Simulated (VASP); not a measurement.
# VN2 (P1) in VASP: single point with PBEsol

Aim: the single point of VN2 with PBEsol.

All numbers are computed with VASP 6.6.1; they aren't measurements. Logs are shortened: lines on timing, memory, paths and dates and some standing lists are left out, and cuts for length are marked.

### 1 The cell of the first run

The typed cell holds 6 atoms: a = 3.932 Å, b = 3.932 Å, c = 3.932 Å, α = 113.67°, β = 113.67°, γ = 101.36°.

### 2 Single point, PBEsol

File INCAR:

```
PREC     = Accurate       # precision mode
ENCUT    = 520            # plane-wave cutoff, eV
EDIFF    = 1E-7           # SCF threshold, eV
ISMEAR   = 0              # smearing method
SIGMA    = 0.1            # smearing width, eV
LREAL    = F              # projectors in reciprocal space
LASPH    = T              # aspherical terms in the spheres
NELM     = 60             # most SCF steps
ALGO     = Normal         # electronic algorithm
ISIF     = 2              # what is computed and relaxed
LWAVE    = F              # write WAVECAR
LCHARG   = T              # write CHGCAR
GGA      = PS             # functional
LELF     = T              # ELF
LVHAR    = T            
NBANDS   = 32             # bands
```

File KPOINTS:

```
regular mesh
0
Gamma
  6 6 6
```

File POSCAR:

```
VN2
1.0
   -2.1507500000      2.1507500000      2.4913500000
    2.1507500000     -2.1507500000      2.4913500000
    2.1507500000      2.1507500000     -2.4913500000
V N
2 4
Direct
    0.0000000000      0.0000000000      1.2457000000
    0.0000000000      0.0000000000      3.7370000000
    2.6459000000      0.4951000000      0.0000000000
    1.6556000000      0.4951000000      2.4914000000
   -0.4951000000      1.6556000000      2.4914000000
    0.4951000000      1.6556000000      0.0000000000
```

Potentials or basis: VASP PAW PBE potentials, release 64 (V_sv, N).

The run is started by

```
> cat potpaw_PBE.64/V_sv/POTCAR potpaw_PBE.64/N/POTCAR > POTCAR
> mpirun -np 1 vasp_std > vasp.out
```

OUTCAR:

```text
PREC = Accurate
   ENCUT = 520
   EDIFF = 1E-7
   ISMEAR = 0
   LREAL = F
   LASPH = T
   NELM = 60
   ISIF = 2
   GGA = PS

 ion  position               nearest neighbor table
   1  0.000  0.000  0.246-   6 1.75   3 1.76   2 1.93   2 2.00   5 2.35
   2  0.000  0.000  0.737-   5 1.72   4 1.75   1 1.93   1 2.00   3 2.31   6 2.31
   3  0.646  0.495  0.000-   6 0.95   1 1.76   2 2.31
   4  0.656  0.495  0.491-   5 0.95   2 1.75
   5  0.505  0.656  0.491-   4 0.95   2 1.72   1 2.35
   6  0.495  0.656  0.000-   3 0.95   1 1.75   2 2.31

  LATTYP: Found a body centered tetragonal cell.
 ALAT       =     4.3015000000
 C/A-ratio  =     1.1583633616

  Lattice vectors:

 A1 = (  -2.1507500000,   2.1507500000,   2.4913500000)
 A2 = (   2.1507500000,  -2.1507500000,   2.4913500000)
 A3 = (   2.1507500000,   2.1507500000,  -2.4913500000)

Analysis of symmetry for initial positions (statically):
=====================================================================
 Subroutine PRICEL returns:
 Original cell was already a primitive cell.

 Routine SETGRP: Setting up the symmetry group for a
 body centered tetragonal supercell.

 Subroutine GETGRP returns: Found  1 space group operations
 (whereof  1 operations were pure point group operations)
 out of a pool of 16 trial point group operations.

The static configuration has the point symmetry C_1 .

Analysis of symmetry for dynamics (positions and initial velocities):
=====================================================================
 Subroutine PRICEL returns:
 Original cell was already a primitive cell.

 Routine SETGRP: Setting up the symmetry group for a
 body centered tetragonal supercell.

 Subroutine GETGRP returns: Found  1 space group operations
 (whereof  1 operations were pure point group operations)
 out of a pool of 16 trial point group operations.

The dynamic configuration has the point symmetry C_1 .

 Subroutine INISYM returns: Found  1 space group operations
 (whereof  1 operations are pure point group operations),
 and found     1 'primitive' translations

----------------------------------------------------------------------------------------

                                     Primitive cell

  volume of cell :      46.0972

  direct lattice vectors                    reciprocal lattice vectors
    -2.150750000  2.150750000  2.491350000     0.000000000  0.232477043  0.200694403
     2.150750000 -2.150750000  2.491350000     0.232477043  0.000000000  0.200694403
     2.150750000  2.150750000 -2.491350000     0.232477043  0.232477043  0.000000000

  length of vectors
     3.931701406  3.931701406  3.931701406     0.307121830  0.307121830  0.328772187

  position of ions in fractional coordinates (direct lattice)
     0.000000000  0.000000000  0.245700000
     0.000000000  0.000000000  0.737000000
     0.645900000  0.495100000  0.000000000
     0.655600000  0.495100000  0.491400000
     0.504900000  0.655600000  0.491400000
     0.495100000  0.655600000  0.000000000

  ion indices of the primitive-cell ions
   primitive index   ion index
                 1           1
                 2           2
                 3           3
                 4           4
                 5           5
                 6           6

----------------------------------------------------------------------------------------

 KPOINTS: regular mesh

Automatic generation of k-mesh.
 Grid dimensions read from file:
 generate k-points for:    6    6    6

 Generating k-lattice:

  Cartesian coordinates                     Fractional coordinates (reciprocal lattice)
     0.000000000  0.038746174  0.033449067     0.166666667  0.000000000  0.000000000
     0.038746174  0.000000000  0.033449067     0.000000000  0.166666667  0.000000000
     0.038746174  0.038746174  0.000000000     0.000000000  0.000000000  0.166666667

  Length of vectors
     0.051186972  0.051186972  0.054795364

  Shift w.r.t. Gamma in fractional coordinates (k-lattice)
     0.000000000  0.000000000  0.000000000

 Subroutine IBZKPT returns following result:
 ===========================================

 Found    112 irreducible k-points:

 Following reciprocal coordinates:
            Coordinates               Weight
  0.000000  0.000000  0.000000      1.000000
  0.166667 -0.000000  0.000000      2.000000
 -0.000000  0.166667  0.000000      2.000000
 -0.000000  0.166667 -0.166667      2.000000
  0.166667 -0.000000 -0.166667      2.000000
  0.333333 -0.000000  0.000000      2.000000
[... 16 lines left out ...]
  0.500000  0.000000  0.166667      2.000000
 -0.333333 -0.166667  0.500000      2.000000
 [... further k-points ...]
   k-points           NKPTS =    112   k-points in BZ     NKDIM =    112   number of bands    NBANDS=     32
   number of dos      NEDOS =    301   number of ions     NIONS =      6
   total plane-waves  NPLWV =  27000
   dimension x,y,z NGX =    30 NGY =   30 NGZ =   30
   dimension x,y,z NGXF=    60 NGYF=   60 NGZF=   60
   ions per type =               2   4
   NGX,Y,Z   is equivalent  to a cutoff of  12.69, 12.69, 12.69 a.u.
   NGXF,Y,Z  is equivalent  to a cutoff of  25.37, 25.37, 25.37 a.u.
 SYSTEM =  unknown system
   PREC   = accura    normal or accurate (medium, high low for compatibility)
   ISTART =      0    job   : 0-new  1-cont  2-samecut
   ICHARG =      2    charge: 1-file 2-atom 10-const
   ISPIN  =      1    spin polarized calculation?
   LNONCOLLINEAR =      F non collinear calculations
   LSORBIT =      F    spin-orbit coupling
   LASPH  =      T    aspherical Exc in radial PAW
   ENCUT  =  520.0 eV  38.22 Ry    6.18 a.u.   7.31  7.31  7.31*2*pi/ulx,y,z
   NELM   =     60;   NELMIN=  2; NELMDL= -5     # of ELM steps
   EDIFF  = 0.1E-06   stopping-criterion for ELM
   LREAL  =      F    real-space projection
   EDIFFG = 0.1E-05   stopping-criterion for IOM
   NSW    =      0    number of steps for IOM
   IBRION =     -1    ionic relax: 0-MD 1-quasi-New 2-CG
   NFREE  =      0    steps in history (QN), initial steepest desc. (CG)
   ISIF   =      2    stress and relaxation
   ISYM   =      2    0-nonsym 1-usesym 2-fastsym
   POTIM  = 0.5000    time-step for ionic-motion
   TEBEG  =    0.0;   TEEND  =   0.0 temperature during run
   PSTRESS=    0.0 pullay stress
   NELECT =      46.0000    total number of electrons
   NUPDOWN=      -1.0000    fix difference up-down
   EMIN   =  10.00;   EMAX   =-10.00  energy-range for DOS
   EFERMI =   0.00;   METHOD = LEGACY
   ISMEAR =     0;   SIGMA  =   0.10  broadening in eV -4-tet -1-fermi 0-gaus
   EFERMI_NEDOS =   21; number of points for ismear=-14 and -15
   IALGO  =     38    algorithm
   IMIX   =      4    mixing-type and parameters
     AMIX     =   0.40;   BMIX     =  1.00
     AMIX_MAG =   1.60;   BMIX_MAG =  1.00
  volume/ion in A,a.u.               =       7.68        51.85
  Fermi-wavevector in a.u.,A,eV,Ry     =   1.635947  3.091492 36.413581  2.676323
  Thomas-Fermi vector in A             =   2.727335
   LORBIT       =      0    0 simple, 1 ext, 2 COOP (PROOUT), +10 PAW based schemes
   GGA     = PS    functional components
   LHFCALC =     F    Hartree Fock is set to
   AEXX    =    0.0000 exact exchange contribution
   IVDW    =     0    specifies the selected vdW correction
   LEPSILON=     F    determine dielectric tensor
   LRPA    =     F    only Hartree local field effects (RPA)
 non-spin polarized calculation
 Gauss-broadening in eV      SIGMA  =   0.10
  energy-cutoff  :      520.00
  volume of cell :       46.10
 maximum number of plane-waves:      1268
 NGX is ok and might be reduce to    30
   NGX = 15   NGY = 15   NGZ = 15

 number of electron      46.0000005 magnetization

 Free energy of the ion-electron system (eV)
  ---------------------------------------------------
  ext. energy  EPLUGINS =         0.00000000
  ---------------------------------------------------
  free energy    TOTEN  =       -29.16154383 eV

  energy without entropy =      -29.13953554  energy(sigma->0) =      -29.15053968

 E-fermi :  11.5137     XC(G=0): -13.2806

 val. band max:       11.5131639092   @ k =  -0.1667   0.3333   0.0000
 cond. band min:      11.5141814368   @ k =   0.5000  -0.3333  -0.1667
 fundamental gap:      0.0010175276
 Fermi energy:        11.5137050952

 k-point     1 :       0.0000    0.0000    0.0000
  band No.  band energies     occupation
      1     -53.0958      2.00000
      2     -51.7943      2.00000
      3     -29.1428      2.00000
      4     -27.7700      2.00000
      5     -26.8114      2.00000
      6     -26.7798      2.00000
[... 24 lines left out ...]
     31      17.1103      0.00000
     32      17.1931      0.00000

 k-point     2 :       0.1667   -0.0000    0.0000
  band No.  band energies     occupation
      1     -53.0948      2.00000
      2     -51.7945      2.00000
      3     -29.1413      2.00000
      4     -27.8140      2.00000
      5     -26.8107      2.00000
      6     -26.7860      2.00000
[... 24 lines left out ...]
     31      16.7754      0.00000
     32      17.3619      0.00000

 k-point     3 :      -0.0000    0.1667    0.0000
  band No.  band energies     occupation
      1     -53.0948      2.00000
      2     -51.7945      2.00000
      3     -29.1413      2.00000
      4     -27.8137      2.00000
      5     -26.8106      2.00000
      6     -26.7864      2.00000
[... 24 lines left out ...]
     31      16.7515      0.00000
     32      17.3703      0.00000

 k-point     4 :      -0.0000    0.1667   -0.1667
  band No.  band energies     occupation
      1     -53.0195      2.00000
      2     -51.8897      2.00000
      3     -28.8340      2.00000
      4     -27.7150      2.00000
      5     -26.8748      2.00000
      6     -26.7342      2.00000
[... 654 lines left out ...]
     31      17.6832      0.00000
     32      18.3000      0.00000

 k-point    23 :       0.5000    0.0000    0.1667
  band No.  band energies     occupation
      1     -53.0160      2.00000
      2     -51.8905      2.00000
      3     -28.8290      2.00000
      4     -27.8531      2.00000
      5     -26.8649      2.00000
      6     -26.7554      2.00000
[... 24 lines left out ...]
     31      17.3619      0.00000
     32      18.3145      0.00000

 k-point    24 :      -0.3333   -0.1667    0.5000
  band No.  band energies     occupation
      1     -52.5798      2.00000
      2     -52.3858      2.00000
      3     -27.4222      2.00000
      4     -27.3183      2.00000
      5     -26.8801      2.00000
      6     -26.4680      2.00000
[... 24 lines left out ...]
     31      16.4595      0.00000
     32      17.5235      0.00000

 [... further k-points ...]

------------------------ aborting loop because EDIFF is reached ----------------------------------------

  FORCE on cell =-STRESS in cart. coord.  units (eV):
  Direction    XX          YY          ZZ          XY          YZ          ZX
  --------------------------------------------------------------------------------------
  -------------------------------------------------------------------------------------
  Total       79.1312457     78.7830663     42.7105393    -36.1614031     -4.6630490     -2.0780953
  in kB     2750.3248095   2738.2233123   1484.4686804  -1256.8436555   -162.0712416    -72.2273114
  external PRESSURE =    2324.3389341 kB  Pullay stress =       0.0000000 kB

 VOLUME and BASIS-vectors are now :
 -----------------------------------------------------------------------------
  energy-cutoff  :      520.00
  volume of cell :       46.10
      direct lattice vectors                 reciprocal lattice vectors
    -2.150750000  2.150750000  2.491350000     0.000000000  0.232477043  0.200694403
     2.150750000 -2.150750000  2.491350000     0.232477043  0.000000000  0.200694403
     2.150750000  2.150750000 -2.491350000     0.232477043  0.232477043  0.000000000

 POSITION                                       TOTAL-FORCE (eV/Angst)
 -----------------------------------------------------------------------------------
      0.52844      0.52844     -0.61212         3.295404      3.693713      8.063542
      1.58510      1.58510     -1.83612         4.453360      4.771388      9.214975
     -0.32433      0.32433      2.84263       -46.716006     40.940716     -4.448889
      0.71168      1.40207      1.64255       -45.482633     42.613989     -6.279335
      1.38100      0.73276      1.66696        43.042012    -45.609115     -4.430609
      0.34520     -0.34520      2.86680        41.407863    -46.410691     -2.119684
 -----------------------------------------------------------------------------------
    total drift:                               -0.000002      0.000048      0.000059

  FREE ENERGIE OF THE ION-ELECTRON SYSTEM (eV)
  ---------------------------------------------------
  free  energy   TOTEN  =       -29.1615438344 eV

  energy  without entropy=      -29.1395355350  energy(sigma->0) =      -29.15053968
```

Run time: 2.2 min. Hardware: 1 thread of AMD EPYC 9R45 (Zen 5), shared host; peak memory 0.23 GiB.

What came out:

| Item | Value |
| --- | --- |
| Free energy | -29.1615 eV |
| Pressure | 232.4 GPa |
| Largest force | 62.868 eV/Å |
| Band gap on the k mesh | zero (bands 23 and 24 overlap by 0.73 eV) |

Forces in eV/Å, atoms in the order of the input:
```
V     3.295   3.694   8.064
V     4.453   4.771   9.215
N   -46.716  40.941  -4.449
N   -45.483  42.614  -6.279
N    43.042 -45.609  -4.431
N    41.408 -46.411  -2.120
```

Stress tensor (GPa, compression positive):
```
 275.03 -125.68   -7.22
-125.68  273.82  -16.21
  -7.22  -16.21  148.45
```

Caveat: the standard files for N, O and F lose accuracy on very short bonds; atoms lie so close that the PAW spheres overlap strongly, which falsifies energies and pressures; the cell stands under pressure; the PAW data sets were made with another functional, which shifts forces and pressure a little; the run has no spin polarisation. With open d or f shells a metallic result of PBEsol can be an artefact of self-interaction; +U or a hybrid may open a gap.
